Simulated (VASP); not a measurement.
# SiO2: single point with PBE

The system is SiO2.

```
Si O
1.0
     4.45465   -2.57177    0.00010
     4.45465    2.57177    0.00010
     0.00012    0.00000    5.64503
Si O
3 6
Direct
  0.47612 0.00012 0.16667
  0.52368 0.47632 0.50000
  0.99988 0.52388 0.83333
  0.25617 0.58566 0.70582
  0.84177 0.41448 0.62752
  0.58552 0.15823 0.37248
  0.15799 0.25643 0.03921
  0.41434 0.74383 0.29418
  0.74357 0.84201 0.96079
```

This cell differs from its parent crystal: strain +0.025 along x and y, +0.025 along z.

```json
{
  "Program": "VASP 6.6.1",
  "Task": "single point",
  "Functional": "PBE",
  "Potentials or basis": "VASP PAW PBE potentials, release 64 (Si, O)",
  "Cutoff": "600 eV",
  "k mesh": "6 × 6 × 4",
  "Occupations": "gaussian, width 0.05 eV",
  "Spin": "no spin polarisation"
}
```

```json
{
 "Pressure": "-11.5 GPa",
 "Largest force": "0.635 eV/Å",
 "Band gap on the k mesh": "5.08 eV (least direct gap 5.37 eV)"
}
```

Forces on the atoms (eV/Å):
```
Si   0.021 -0.012  0.000
Si   0.000  0.024  0.000
Si  -0.021 -0.012  0.000
O   -0.496 -0.281 -0.278
O   -0.004  0.570  0.278
O    0.004  0.570 -0.278
O    0.492 -0.289 -0.279
O    0.496 -0.281  0.278
O   -0.492 -0.289  0.279
```

Stress tensor (GPa, compression positive):
```
-11.46   0.00   0.00
  0.00 -11.46   0.00
  0.00   0.00 -11.58
```

Levels at points of the mesh, in eV from the valence-band top:
| k point | band 22 | band 23 | band 24 | band 25 | band 26 | band 27 |
| --- | --- | --- | --- | --- | --- | --- |
| (0.00, 0.00, 0.00) | -0.50 | -0.29 | -0.29 | 5.08 | 8.63 | 8.63 |
| (0.50, 0.00, 0.00) | -0.72 | -0.24 | -0.02 | 7.13 | 7.96 | 8.82 |
| (0.50, 0.50, 0.00) | -0.72 | -0.24 | -0.02 | 7.13 | 7.96 | 8.81 |
| (0.00, 0.00, 0.50) | -0.13 | -0.13 | -0.12 | 6.94 | 6.94 | 8.49 |
| (0.50, 0.00, 0.50) | -0.73 | -0.55 | -0.19 | 7.35 | 8.08 | 9.03 |
| (0.50, 0.50, 0.50) | -0.73 | -0.55 | -0.19 | 7.35 | 8.08 | 9.03 |

Wall time 5.3 min on 1 thread of Oxide Virtual Turin-like Processor, with other jobs on the host, peak memory 0.35 GiB.

Caveat: the cell differs from its parent crystal (strain +0.025 along x and y, +0.025 along z); the cell stands under tension. A k mesh can miss the band edges.
